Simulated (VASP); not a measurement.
# NaAcO2 (R-3m) in VASP: further runs

Runs on NaAcO2. Level: PBE. Tasks: single point, relaxation of shape and atoms at fixed volume.

Everything below comes from runs of VASP 6.6.1. Logs are shortened: lines on timing, memory, paths and dates and some standing lists are left out, and cuts for length are marked.

### 1 The cell of the first run

The structure is trigonal, space group R-3m (No. 166). The conventional cell has a = 3.702 Å, b = 3.702 Å, c = 20.161 Å, α = 90.00°, β = 90.00°, γ = 120.00°. Within 4.0 Å of Na (site symmetry -3m) lie 6 O at 2.94 Å and 6 Na at 3.70 Å and 6 Ac at 3.98 Å. Ac (site symmetry -3m) has 6 O at 2.52 Å within 3.3 Å. Within 3.3 Å of O (site symmetry 3m) lie 3 Ac at 2.52 Å and 3 Na at 2.94 Å.

### 2 Single point, PBE

The input, INCAR:

```
PREC = Accurate
ENCUT = 520
EDIFF = 1E-6
ISMEAR = 0
SIGMA = 0.05
LREAL = F
LASPH = T
NELM = 60
ALGO = Normal
ISIF = 2
LWAVE = F
LCHARG = F
GGA = PE
NBANDS = 23
```

The input, KPOINTS:

```
Automatic mesh
0
Gamma
  6 6 6
```

The input, POSCAR:

```
NaAcO2
1.0
    1.8511730168      1.0687752395      6.7204644543
   -1.8511730168      1.0687752395      6.7204644543
    0.0000000000     -2.1375504790      6.7204644543
Na Ac O
1 1 2
Direct
    0.5000000000      0.5000000000      0.5000000000
    0.0000000000      0.0000000000      0.0000000000
    0.2667000000      0.2667000000      0.2667000000
    0.7333000000      0.7333000000      0.7333000000
```

Potentials or basis: VASP PAW PBE potentials, release 64 (Na_pv, Ac, O).

On the command line:

```console
> cat potpaw_PBE.64/Na_pv/POTCAR potpaw_PBE.64/Ac/POTCAR potpaw_PBE.64/O/POTCAR > POTCAR
> mpirun -np 1 vasp_std > vasp.out
```

OUTCAR:

```text
PREC = Accurate
   ENCUT = 520
   EDIFF = 1E-6
   ISMEAR = 0
   LREAL = F
   LASPH = T
   NELM = 60
   ISIF = 2
   GGA = PE

 ion  position               nearest neighbor table
   1  0.500  0.500  0.500-
   2  0.000  0.000  0.000-   4 2.52   3 2.52   4 2.52   4 2.52   3 2.52   3 2.52
   3  0.267  0.267  0.267-   2 2.52   2 2.52   2 2.52
   4  0.733  0.733  0.733-   2 2.52   2 2.52   2 2.52

  LATTYP: Found a trigonal (rhomboedric) cell.
 ALAT       =     7.0522169941
 COS(alpha) =     0.8621925539

  Lattice vectors:

 A1 = (   1.8511730168,   1.0687752395,   6.7204644543)
 A2 = (  -1.8511730168,   1.0687752395,   6.7204644543)
 A3 = (   0.0000000000,  -2.1375504790,   6.7204644543)

Analysis of symmetry for initial positions (statically):
=====================================================================
 Subroutine PRICEL returns:
 Original cell was already a primitive cell.

 Routine SETGRP: Setting up the symmetry group for a
 trigonal (rhombohedral) supercell.

 Subroutine GETGRP returns: Found 12 space group operations
 (whereof 12 operations were pure point group operations)
 out of a pool of 12 trial point group operations.

The static configuration has the point symmetry D_3d.

Analysis of symmetry for dynamics (positions and initial velocities):
=====================================================================
 Subroutine PRICEL returns:
 Original cell was already a primitive cell.

 Routine SETGRP: Setting up the symmetry group for a
 trigonal (rhombohedral) supercell.

 Subroutine GETGRP returns: Found 12 space group operations
 (whereof 12 operations were pure point group operations)
 out of a pool of 12 trial point group operations.

The dynamic configuration has the point symmetry D_3d.

 Subroutine INISYM returns: Found 12 space group operations
 (whereof 12 operations are pure point group operations),
 and found     1 'primitive' translations

----------------------------------------------------------------------------------------

                                     Primitive cell

  volume of cell :      79.7781

  direct lattice vectors                    reciprocal lattice vectors
     1.851173017  1.068775240  6.720464454     0.270099010  0.155941736  0.049599747
    -1.851173017  1.068775240  6.720464454    -0.270099010  0.155941736  0.049599747
     0.000000000 -2.137550479  6.720464454     0.000000000 -0.311883473  0.049599747

  length of vectors
     7.052216994  7.052216994  7.052216994     0.315802843  0.315802843  0.315802843

  position of ions in fractional coordinates (direct lattice)
     0.500000000  0.500000000  0.500000000
     0.000000000  0.000000000  0.000000000
     0.266700000  0.266700000  0.266700000
     0.733300000  0.733300000  0.733300000

  ion indices of the primitive-cell ions
   primitive index   ion index
                 1           1
                 2           2
                 3           3
                 4           4

----------------------------------------------------------------------------------------

 KPOINTS: Automatic mesh

Automatic generation of k-mesh.
 Grid dimensions read from file:
 generate k-points for:    6    6    6

 Generating k-lattice:

  Cartesian coordinates                     Fractional coordinates (reciprocal lattice)
     0.045016502  0.025990289  0.008266624     0.166666667 -0.000000000 -0.000000000
    -0.045016502  0.025990289  0.008266624    -0.000000000  0.166666667 -0.000000000
     0.000000000 -0.051980579  0.008266624    -0.000000000 -0.000000000  0.166666667

  Length of vectors
     0.052633807  0.052633807  0.052633807

  Shift w.r.t. Gamma in fractional coordinates (k-lattice)
     0.000000000  0.000000000  0.000000000

 Subroutine IBZKPT returns following result:
 ===========================================

 Found     32 irreducible k-points:

 Following reciprocal coordinates:
            Coordinates               Weight
  0.000000  0.000000  0.000000      1.000000
  0.166667 -0.000000  0.000000      6.000000
  0.333333  0.000000  0.000000      6.000000
  0.500000  0.000000 -0.000000      3.000000
  0.166667  0.166667  0.000000      6.000000
  0.333333  0.166667 -0.000000     12.000000
[... 16 lines left out ...]
  0.500000  0.500000  0.166667      6.000000
 -0.333333  0.500000  0.166667     12.000000
 [... further k-points ...]
   k-points           NKPTS =     32   k-points in BZ     NKDIM =     32   number of bands    NBANDS=     23
   number of dos      NEDOS =    301   number of ions     NIONS =      4
   total plane-waves  NPLWV = 157464
   dimension x,y,z NGX =    54 NGY =   54 NGZ =   54
   dimension x,y,z NGXF=   108 NGYF=  108 NGZF=  108
   ions per type =               1   1   2
   NGX,Y,Z   is equivalent  to a cutoff of  12.73, 12.73, 12.73 a.u.
   NGXF,Y,Z  is equivalent  to a cutoff of  25.46, 25.46, 25.46 a.u.
 SYSTEM =  unknown system
   PREC   = accura    normal or accurate (medium, high low for compatibility)
   ISTART =      0    job   : 0-new  1-cont  2-samecut
   ICHARG =      2    charge: 1-file 2-atom 10-const
   ISPIN  =      1    spin polarized calculation?
   LNONCOLLINEAR =      F non collinear calculations
   LSORBIT =      F    spin-orbit coupling
   LASPH  =      T    aspherical Exc in radial PAW
   ENCUT  =  520.0 eV  38.22 Ry    6.18 a.u.  13.11 13.11 13.11*2*pi/ulx,y,z
   NELM   =     60;   NELMIN=  2; NELMDL= -5     # of ELM steps
   EDIFF  = 0.1E-05   stopping-criterion for ELM
   LREAL  =      F    real-space projection
   EDIFFG = 0.1E-04   stopping-criterion for IOM
   NSW    =      0    number of steps for IOM
   IBRION =     -1    ionic relax: 0-MD 1-quasi-New 2-CG
   NFREE  =      0    steps in history (QN), initial steepest desc. (CG)
   ISIF   =      2    stress and relaxation
   ISYM   =      2    0-nonsym 1-usesym 2-fastsym
   POTIM  = 0.5000    time-step for ionic-motion
   TEBEG  =    0.0;   TEEND  =   0.0 temperature during run
   PSTRESS=    0.0 pullay stress
   NELECT =      30.0000    total number of electrons
   NUPDOWN=      -1.0000    fix difference up-down
   EMIN   =  10.00;   EMAX   =-10.00  energy-range for DOS
[... 5 lines left out ...]
     AMIX     =   0.40;   BMIX     =  1.00
     AMIX_MAG =   1.60;   BMIX_MAG =  1.00
  volume/ion in A,a.u.               =      19.94       134.59
  Fermi-wavevector in a.u.,A,eV,Ry     =   1.181646  2.232987 18.997631  1.396287
  Thomas-Fermi vector in A             =   2.317915
   LORBIT       =      0    0 simple, 1 ext, 2 COOP (PROOUT), +10 PAW based schemes
   GGA     = PE    functional components
   LHFCALC =     F    Hartree Fock is set to
   AEXX    =    0.0000 exact exchange contribution
   IVDW    =     0    specifies the selected vdW correction
   LEPSILON=     F    determine dielectric tensor
   LRPA    =     F    only Hartree local field effects (RPA)
 non-spin polarized calculation
 Gauss-broadening in eV      SIGMA  =   0.05
  energy-cutoff  :      520.00
  volume of cell :       79.78
 maximum number of plane-waves:      2164
 NGX is ok and might be reduce to    54
   NGX = 27   NGY = 27   NGZ = 27

 number of electron      29.9999998 magnetization

 Free energy of the ion-electron system (eV)
  ---------------------------------------------------
  ext. energy  EPLUGINS =         0.00000000
  ---------------------------------------------------
  free energy    TOTEN  =       -24.96405868 eV

  energy without entropy =      -24.96405868  energy(sigma->0) =      -24.96405868

 E-fermi :   2.7002     XC(G=0):  -8.9902

 val. band max:        2.3591547957   @ k =   0.5000   0.0000  -0.0000
 cond. band min:       4.5514859218   @ k =   0.0000   0.0000   0.0000
 fundamental gap:      2.1923311262
 Fermi energy:         2.7001708717

 k-point     1 :       0.0000    0.0000    0.0000
  band No.  band energies     occupation
      1     -29.7713      2.00000
      2     -20.8331      2.00000
      3     -20.8331      2.00000
      4     -20.7967      2.00000
      5     -13.9331      2.00000
      6     -13.0487      2.00000
[... 15 lines left out ...]
     22       9.9348      0.00000
     23      11.1099      0.00000

 k-point     2 :       0.1667   -0.0000    0.0000
  band No.  band energies     occupation
      1     -29.7227      2.00000
      2     -20.8401      2.00000
      3     -20.8348      2.00000
      4     -20.7953      2.00000
      5     -13.8010      2.00000
      6     -13.3388      2.00000
[... 15 lines left out ...]
     22      10.5711      0.00000
     23      11.1218      0.00000

 k-point     3 :       0.3333    0.0000    0.0000
  band No.  band energies     occupation
      1     -29.6232      2.00000
      2     -20.8541      2.00000
      3     -20.8381      2.00000
      4     -20.7926      2.00000
      5     -13.9926      2.00000
      6     -13.3740      2.00000
[... 15 lines left out ...]
     22      11.0857      0.00000
     23      11.3132      0.00000

 k-point     4 :       0.5000    0.0000   -0.0000
  band No.  band energies     occupation
      1     -29.5721      2.00000
      2     -20.8611      2.00000
      3     -20.8397      2.00000
      4     -20.7912      2.00000
      5     -14.2586      2.00000
      6     -13.1638      2.00000
[... 15 lines left out ...]
     22      10.5419      0.00000
     23      11.4624      0.00000

 k-point     5 :       0.1667    0.1667    0.0000
  band No.  band energies     occupation
      1     -29.7227      2.00000
      2     -20.8401      2.00000
      3     -20.8347      2.00000
      4     -20.7953      2.00000
      5     -13.8037      2.00000
      6     -13.3358      2.00000
[... 434 lines left out ...]
 k-point    22 :      -0.1667    0.3333    0.1667
  band No.  band energies     occupation
      1     -29.5723      2.00000
      2     -20.8575      2.00000
      3     -20.8433      2.00000
      4     -20.7912      2.00000
      5     -14.0719      2.00000
      6     -13.4180      2.00000
[... 15 lines left out ...]
     22      10.6132      0.00000
     23      11.1676      0.00000

 k-point    23 :       0.5000    0.5000    0.1667
  band No.  band energies     occupation
      1     -29.6232      2.00000
      2     -20.8542      2.00000
      3     -20.8381      2.00000
      4     -20.7925      2.00000
      5     -13.9925      2.00000
      6     -13.3747      2.00000
[... 15 lines left out ...]
     22      11.1759      0.00000
     23      11.2595      0.00000

 k-point    24 :      -0.3333    0.5000    0.1667
  band No.  band energies     occupation
      1     -29.5723      2.00000
      2     -20.8576      2.00000
      3     -20.8433      2.00000
      4     -20.7913      2.00000
      5     -14.0703      2.00000
      6     -13.4202      2.00000
[... 15 lines left out ...]
     22      10.9513      0.00000
     23      11.2927      0.00000

 [... further k-points ...]

------------------------ aborting loop because EDIFF is reached ----------------------------------------

  FORCE on cell =-STRESS in cart. coord.  units (eV):
  Direction    XX          YY          ZZ          XY          YZ          ZX
  --------------------------------------------------------------------------------------
  -------------------------------------------------------------------------------------
  Total        2.2642590      2.2642590     -4.3263713     -0.0000000      0.0000000      0.0000000
  in kB       45.4729100     45.4729100    -86.8861268     -0.0000000      0.0000000      0.0000000
  external PRESSURE =       1.3532311 kB  Pullay stress =       0.0000000 kB

 VOLUME and BASIS-vectors are now :
 -----------------------------------------------------------------------------
  energy-cutoff  :      520.00
  volume of cell :       79.78
      direct lattice vectors                 reciprocal lattice vectors
     1.851173017  1.068775240  6.720464454     0.270099010  0.155941736  0.049599747
    -1.851173017  1.068775240  6.720464454    -0.270099010  0.155941736  0.049599747
     0.000000000 -2.137550479  6.720464454     0.000000000 -0.311883473  0.049599747

 POSITION                                       TOTAL-FORCE (eV/Angst)
 -----------------------------------------------------------------------------------
      0.00000      0.00000     10.08070         0.000000     -0.000000      0.000000
      0.00000      0.00000      0.00000         0.000000     -0.000000     -0.000000
      0.00000      0.00000      5.37704         0.000000     -0.000000     -0.231314
      0.00000      0.00000     14.78435         0.000000      0.000000      0.231314
 -----------------------------------------------------------------------------------
    total drift:                               -0.000000     -0.000000      0.000000

  FREE ENERGIE OF THE ION-ELECTRON SYSTEM (eV)
  ---------------------------------------------------
  free  energy   TOTEN  =       -24.9640586842 eV

  energy  without entropy=      -24.9640586842  energy(sigma->0) =      -24.96405868
```

Wall time 1.9 min (1 thread of Intel Xeon 6975P-C (Granite Rapids), shared host); peak memory 0.43 GiB.

Results:

| Item | Value |
| --- | --- |
| Free energy | -24.9641 eV |
| Pressure | 0.1 GPa |
| Largest force | 0.231 eV/Å |
| Band gap on the k mesh | 2.19 eV (least direct gap 2.76 eV) |

Forces in eV/Å, atoms in the order of the input:
```
Na   0.000  0.000  0.000
Ac   0.000  0.000  0.000
O    0.000  0.000 -0.231
O    0.000  0.000  0.231
```

Stress tensor (GPa, compression positive):
```
 4.55  0.00  0.00
 0.00  4.55  0.00
 0.00  0.00 -8.69
```

Levels at points of the mesh, in eV from the valence-band top:
```csv
k point,band 12,band 13,band 14,band 15,band 16,band 17,band 18,band 19
"(0.00, 0.00, 0.00)",-1.71,-1.17,-0.57,-0.57,2.19,6.16,6.34,6.49
"(0.50, 0.00, 0.00)",-1.52,-0.87,-0.17,0.00,4.19,5.50,5.78,7.28
"(0.50, 0.50, 0.00)",-1.42,-0.75,-0.19,-0.17,4.01,5.74,5.77,7.20
"(0.50, 0.50, 0.50)",-1.70,-1.70,-0.58,-0.58,3.45,4.37,6.09,6.35
```

Caveat: the stress differs along the axes, from -9 to 5 GPa; spin-orbit coupling is left out, which moves the levels of the heavy elements. A k mesh can miss the band edges.

(Part 1 of 2 ends here.)
